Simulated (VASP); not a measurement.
Crystal: Mg3BiSb.

```xyz
15
Lattice="0.0000 0.0027 7.2683 6.8989 3.9882 0.0015 -6.8989 3.9882 0.0015" Properties=species:S:1:pos:R:3 pbc="T T T"
Mg   -0.0247    2.6746    4.5918
Mg    4.6240    2.6746    4.5918
Mg   -4.5992    2.6373    4.5920
Mg   -4.5992    5.2893    2.7104
Mg    0.0198    5.3312    2.6973
Mg   -2.3194    1.3431    2.6959
Mg    0.0068   -0.0770   -0.0123
Mg   -2.3065    3.9112   -0.0108
Mg    2.2996    4.1393   -0.0117
Bi    0.0099    2.6579    1.5824
Bi    4.5893    2.6579    1.5824
Bi   -4.5992    5.3242    5.7054
Sb   -4.5992    2.6655    1.6539
Sb   -0.0008    5.3164    5.6300
Sb   -2.2988    1.3282    5.6286
```

Base run:

| Quantity | Value |
| --- | --- |
| Program | VASP 6.6.1 |
| Functional | PBEsol |
| Potentials or basis | VASP PAW PBE potentials, release 64 (Mg, Bi_d, Sb) |
| Cutoff | 520 eV |
| k mesh | 6 × 6 × 6 |
| Occupations | gaussian, width 0.01 eV |
| Spin | no spin polarisation |

Its results: band gap on the k mesh 0.06 eV (least direct gap 0.20 eV); pressure 0.0 GPa; largest force 0.024 eV/Å.

Task: The run is repeated on the same cell with these changes: functional from PBEsol to HSE06; k mesh from 6 × 6 × 6 to 2 × 2 × 2. What comes out?

Result: Band gap on the k mesh 0.60 eV; pressure 0.0 GPa; largest force 0.136 eV/Å.

Several settings changed at once.

Caveats: some runs use coarse meshes; the PAW data sets were made with another functional, which shifts forces and pressure a little; spin-orbit coupling is left out, which moves the levels of the heavy elements.

A k mesh can miss the band edges.

Wall times with 15 atoms in the input: PBEsol single point, 15 min; HSE06 single point, 30 min. They ran on 4 MPI ranks of Intel Xeon Platinum 8375C (Ice Lake). Launch command: `mpirun -np 4 vasp_std > vasp.out`. This isn't a like-for-like benchmark. The hosts were shared, so the times are rough.
